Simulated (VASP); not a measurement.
# NaF (Fm-3m) in VASP: relaxation of cell and atoms with PBE

Aim: the relaxation of cell and atoms of NaF with PBE.

Everything below comes from runs of VASP 6.6.1. Logs are shortened: lines on timing, memory, paths and dates and some standing lists are left out, and cuts for length are marked.

**1. The cell of the first run**

Symmetry: Fm-3m, No. 225, cubic system. Conventional cell: a = 4.630 Å, b = 4.630 Å, c = 4.630 Å, α = 90.00°, β = 90.00°, γ = 90.00°. Within 3.1 Å of Na (site symmetry m-3m) lie 6 F at 2.31 Å. F (site symmetry m-3m) has 6 Na at 2.31 Å within 3.1 Å.

**2. Relaxation of cell and atoms, PBE**

The input, INCAR:

```
SYSTEM = NaF
ALGO = Normal ; EDIFF = 1E-7
EDIFFG = -0.002 ; ENCUT = 600
GGA = PE ; GGA_COMPAT = .FALSE.
IBRION = 2 ; ISIF = 3
ISMEAR = 0 ; LASPH = .TRUE.
LCHARG = .FALSE. ; LREAL = .FALSE.
LWAVE = .FALSE. ; NELM = 120
NELMIN = 4 ; NSW = 100
PREC = Accurate ; SIGMA = 0.02
```

The input, KPOINTS:

```
k-points
0
G
  8 8 8
  0 0 0
```

The input, POSCAR:

```
NaF
1.0
    0.0000000000      2.3150000000      2.3150000000
    2.3150000000      0.0000000000      2.3150000000
    2.3150000000      2.3150000000      0.0000000000
Na F
1 1
Direct
    0.0000000000      0.0000000000      0.0000000000
    0.5000000000      0.5000000000      0.5000000000
```

Potentials or basis: VASP PAW PBE potentials, release 64 (Na_pv, F).

On the command line:

```console
$ cat potpaw_PBE.64/Na_pv/POTCAR potpaw_PBE.64/F/POTCAR > POTCAR
$ mpirun -np 1 vasp_std > vasp.out
```

OUTCAR:

```text
SYSTEM = NaF
   EDIFF = 1E-7
   EDIFFG = -0.002
   ENCUT = 600
   GGA = PE
   IBRION = 2
   ISIF = 3
   ISMEAR = 0
   LASPH = .TRUE.
   LREAL = .FALSE.
   NELM = 120
   NELMIN = 4
   NSW = 100
   PREC = Accurate

 ion  position               nearest neighbor table
   1  0.000  0.000  0.000-   2 2.31   2 2.31   2 2.31   2 2.31   2 2.31   2 2.31
   2  0.500  0.500  0.500-   1 2.31   1 2.31   1 2.31   1 2.31   1 2.31   1 2.31

  LATTYP: Found a face centered cubic cell.
 ALAT       =     4.6300000000

  Lattice vectors:

 A1 = (   0.0000000000,   2.3150000000,   2.3150000000)
 A2 = (   2.3150000000,   0.0000000000,   2.3150000000)
 A3 = (   2.3150000000,   2.3150000000,   0.0000000000)

Analysis of symmetry for initial positions (statically):
=====================================================================
 Subroutine PRICEL returns:
 Original cell was already a primitive cell.

 Routine SETGRP: Setting up the symmetry group for a
 face centered cubic supercell.

 Subroutine GETGRP returns: Found 48 space group operations
 (whereof 48 operations were pure point group operations)
 out of a pool of 48 trial point group operations.

The static configuration has the point symmetry O_h .

Analysis of symmetry for dynamics (positions and initial velocities):
=====================================================================
 Subroutine PRICEL returns:
 Original cell was already a primitive cell.

 Routine SETGRP: Setting up the symmetry group for a
 face centered cubic supercell.

 Subroutine GETGRP returns: Found 48 space group operations
 (whereof 48 operations were pure point group operations)
 out of a pool of 48 trial point group operations.

The dynamic configuration has the point symmetry O_h .

 Subroutine INISYM returns: Found 48 space group operations
 (whereof 48 operations are pure point group operations),
 and found     1 'primitive' translations

----------------------------------------------------------------------------------------

                                     Primitive cell

  volume of cell :      24.8132

  direct lattice vectors                    reciprocal lattice vectors
     0.000000000  2.315000000  2.315000000    -0.215982721  0.215982721  0.215982721
     2.315000000  0.000000000  2.315000000     0.215982721 -0.215982721  0.215982721
     2.315000000  2.315000000  0.000000000     0.215982721  0.215982721 -0.215982721

  length of vectors
     3.273904397  3.273904397  3.273904397     0.374093047  0.374093047  0.374093047

  position of ions in fractional coordinates (direct lattice)
     0.000000000  0.000000000  0.000000000
     0.500000000  0.500000000  0.500000000

  ion indices of the primitive-cell ions
   primitive index   ion index
                 1           1
                 2           2

----------------------------------------------------------------------------------------

 KPOINTS: k-points

Automatic generation of k-mesh.
 Grid dimensions read from file:
 generate k-points for:    8    8    8

 Generating k-lattice:

  Cartesian coordinates                     Fractional coordinates (reciprocal lattice)
    -0.026997840  0.026997840  0.026997840     0.125000000  0.000000000  0.000000000
     0.026997840 -0.026997840  0.026997840     0.000000000  0.125000000  0.000000000
     0.026997840  0.026997840 -0.026997840     0.000000000  0.000000000  0.125000000

  Length of vectors
     0.046761631  0.046761631  0.046761631

  Shift w.r.t. Gamma in fractional coordinates (k-lattice)
     0.000000000  0.000000000  0.000000000

 Subroutine IBZKPT returns following result:
 ===========================================

 Found     29 irreducible k-points:

 Following reciprocal coordinates:
            Coordinates               Weight
  0.000000  0.000000  0.000000      1.000000
  0.125000  0.000000  0.000000      8.000000
  0.250000  0.000000  0.000000      8.000000
  0.375000  0.000000  0.000000      8.000000
  0.500000  0.000000  0.000000      4.000000
  0.125000  0.125000  0.000000      6.000000
[... 16 lines left out ...]
  0.500000  0.250000  0.125000     48.000000
 -0.375000  0.250000  0.125000     24.000000
 [... further k-points ...]
   k-points           NKPTS =     29   k-points in BZ     NKDIM =     29   number of bands    NBANDS=     11
   number of dos      NEDOS =    301   number of ions     NIONS =      2
   total plane-waves  NPLWV =  21952
   dimension x,y,z NGX =    28 NGY =   28 NGZ =   28
   dimension x,y,z NGXF=    56 NGYF=   56 NGZF=   56
   ions per type =               1   1
   NGX,Y,Z   is equivalent  to a cutoff of  14.22, 14.22, 14.22 a.u.
   NGXF,Y,Z  is equivalent  to a cutoff of  28.44, 28.44, 28.44 a.u.
 SYSTEM =  NaF
   PREC   = accura    normal or accurate (medium, high low for compatibility)
   ISTART =      0    job   : 0-new  1-cont  2-samecut
   ICHARG =      2    charge: 1-file 2-atom 10-const
   ISPIN  =      1    spin polarized calculation?
   LNONCOLLINEAR =      F non collinear calculations
   LSORBIT =      F    spin-orbit coupling
   LASPH  =      T    aspherical Exc in radial PAW
   ENCUT  =  600.0 eV  44.10 Ry    6.64 a.u.   6.54  6.54  6.54*2*pi/ulx,y,z
   NELM   =    120;   NELMIN=  4; NELMDL= -5     # of ELM steps
   EDIFF  = 0.1E-06   stopping-criterion for ELM
   LREAL  =      F    real-space projection
   EDIFFG = -.2E-02   stopping-criterion for IOM
   NSW    =    100    number of steps for IOM
   IBRION =      2    ionic relax: 0-MD 1-quasi-New 2-CG
   NFREE  =      1    steps in history (QN), initial steepest desc. (CG)
   ISIF   =      3    stress and relaxation
   ISYM   =      2    0-nonsym 1-usesym 2-fastsym
   POTIM  = 0.5000    time-step for ionic-motion
   TEBEG  =    0.0;   TEEND  =   0.0 temperature during run
   PSTRESS=    0.0 pullay stress
   NELECT =      14.0000    total number of electrons
   NUPDOWN=      -1.0000    fix difference up-down
   EMIN   =  10.00;   EMAX   =-10.00  energy-range for DOS
   EFERMI =   0.00;   METHOD = LEGACY
   ISMEAR =     0;   SIGMA  =   0.02  broadening in eV -4-tet -1-fermi 0-gaus
   EFERMI_NEDOS =   21; number of points for ismear=-14 and -15
   IALGO  =     38    algorithm
   IMIX   =      4    mixing-type and parameters
     AMIX     =   0.40;   BMIX     =  1.00
     AMIX_MAG =   1.60;   BMIX_MAG =  1.00
  volume/ion in A,a.u.               =      12.41        83.72
  Fermi-wavevector in a.u.,A,eV,Ry     =   1.352768  2.556360 24.898391  1.829980
  Thomas-Fermi vector in A             =   2.480079
   LORBIT       =      0    0 simple, 1 ext, 2 COOP (PROOUT), +10 PAW based schemes
   GGA     = PE    functional components
   LHFCALC =     F    Hartree Fock is set to
   AEXX    =    0.0000 exact exchange contribution
   IVDW    =     0    specifies the selected vdW correction
   LEPSILON=     F    determine dielectric tensor
   LRPA    =     F    only Hartree local field effects (RPA)
 conjugate gradient relaxation of ions
 non-spin polarized calculation
 Gauss-broadening in eV      SIGMA  =   0.02
  energy-cutoff  :      600.00
  volume of cell :       24.81
 maximum number of plane-waves:       869
 NGX is ok and might be reduce to    28

--------------------------------------- Ionic step        1  -------------------------------------------

 number of electron      14.0000006 magnetization

 Free energy of the ion-electron system (eV)
  ---------------------------------------------------
  ext. energy  EPLUGINS =         0.00000000
  ---------------------------------------------------
  free energy    TOTEN  =        -8.56241521 eV

  energy without entropy =       -8.56241521  energy(sigma->0) =       -8.56241521

------------------------ aborting loop because EDIFF is reached ----------------------------------------

  FORCE on cell =-STRESS in cart. coord.  units (eV):
  Direction    XX          YY          ZZ          XY          YZ          ZX
  --------------------------------------------------------------------------------------
  -------------------------------------------------------------------------------------
  Total        0.3192550      0.3192550      0.3192550      0.0000000     -0.0000000      0.0000000
  in kB       20.6141426     20.6141426     20.6141426      0.0000000     -0.0000000      0.0000000
  external PRESSURE =      20.6141426 kB  Pullay stress =       0.0000000 kB
[... 93 lines left out ...]
  energy  without entropy=       -8.5689467512  energy(sigma->0) =       -8.56894675

--------------------------------------- Ionic step        4  -------------------------------------------

 number of electron      14.0000003 magnetization

 Free energy of the ion-electron system (eV)
  ---------------------------------------------------
  ext. energy  EPLUGINS =         0.00000000
  ---------------------------------------------------
  free energy    TOTEN  =        -8.56896071 eV

  energy without entropy =       -8.56896071  energy(sigma->0) =       -8.56896071

 E-fermi :  -2.1399     XC(G=0):  -8.9685

 val. band max:       -2.2521055720   @ k =   0.0000   0.0000   0.0000
 cond. band min:       3.8417517795   @ k =   0.0000   0.0000   0.0000
 fundamental gap:      6.0938573515
 Fermi energy:        -2.1399080838

 k-point     1 :       0.0000    0.0000    0.0000
  band No.  band energies     occupation
      1     -21.3621      2.00000
      2     -21.3165      2.00000
      3     -21.3165      2.00000
      4     -21.3165      2.00000
      5      -2.2521      2.00000
      6      -2.2521      2.00000
      7      -2.2521      2.00000
      8       3.8418      0.00000
      9      16.4440      0.00000
     10      16.4440      0.00000
     11      16.4440      0.00000
[... 309 lines left out ...]
 k-point    24 :      -0.3750    0.2500    0.1250
  band No.  band energies     occupation
      1     -21.8836      2.00000
      2     -21.3639      2.00000
      3     -21.3436      2.00000
      4     -20.6468      2.00000
      5      -3.4915      2.00000
      6      -2.7966      2.00000
      7      -2.5667      2.00000
      8       9.2786      0.00000
      9      10.1505      0.00000
     10      14.4604      0.00000
     11      16.2663      0.00000

 [... further k-points ...]

------------------------ aborting loop because EDIFF is reached ----------------------------------------

  FORCE on cell =-STRESS in cart. coord.  units (eV):
  Direction    XX          YY          ZZ          XY          YZ          ZX
  --------------------------------------------------------------------------------------
  -------------------------------------------------------------------------------------
  Total        0.0014034      0.0014034      0.0014034     -0.0000000      0.0000000     -0.0000000
  in kB        0.0868971      0.0868971      0.0868971     -0.0000000      0.0000000     -0.0000000
  external PRESSURE =       0.0868971 kB  Pullay stress =       0.0000000 kB
[... 17 lines left out ...]
  FREE ENERGIE OF THE ION-ELECTRON SYSTEM (eV)
  ---------------------------------------------------
  free  energy   TOTEN  =        -8.5689607082 eV

  energy  without entropy=       -8.5689607082  energy(sigma->0) =       -8.56896071

 reached required accuracy - stopping structural energy minimisation
```

Wall time 21 s (1 thread of Intel Xeon (Emerald Rapids), shared host); peak memory 0.15 GiB.

Results:

| Item | Value |
| --- | --- |
| Free energy | -8.5690 eV |
| Relaxed volume | 12.94 Å³/atom |
| Relaxed cell | a = 3.320 Å, b = 3.320 Å, c = 3.320 Å, α = 60.00°, β = 60.00°, γ = 60.00° |
| Space group after relaxing (to 0.1 Å) | Fm-3m (No. 225) |
| Energy gained by relaxing | 3.3 meV/atom |
| Ionic steps | 4 |
| Pressure after relaxing | 0.0 GPa |
| Band gap on the k mesh | 6.09 eV |

The path:
| step | energy change (eV) | largest force (eV/Å) | pressure (GPa) | volume (Å³) |
| --- | --- | --- | --- | --- |
| 1 | 0.0000 | 0.0000 | 2.06 | 24.81 |
| 2 | -0.0052 | 0.0000 | 0.88 | 25.39 |
| 3 | -0.0065 | 0.0000 | -0.08 | 25.92 |
| 4 | -0.0065 | 0.0000 | 0.01 | 25.88 |

Final structure:
```yaml
crystal:
  lattice:
    - [0.00000, 2.34757, 2.34757]
    - [2.34757, 0.00000, 2.34757]
    - [2.34757, 2.34757, 0.00000]
  atoms:
    - { symbol: Na, position: [0.00000, 0.00000, 0.00000] }
    - { symbol: F, position: [0.50000, 0.50000, 0.50000] }
```
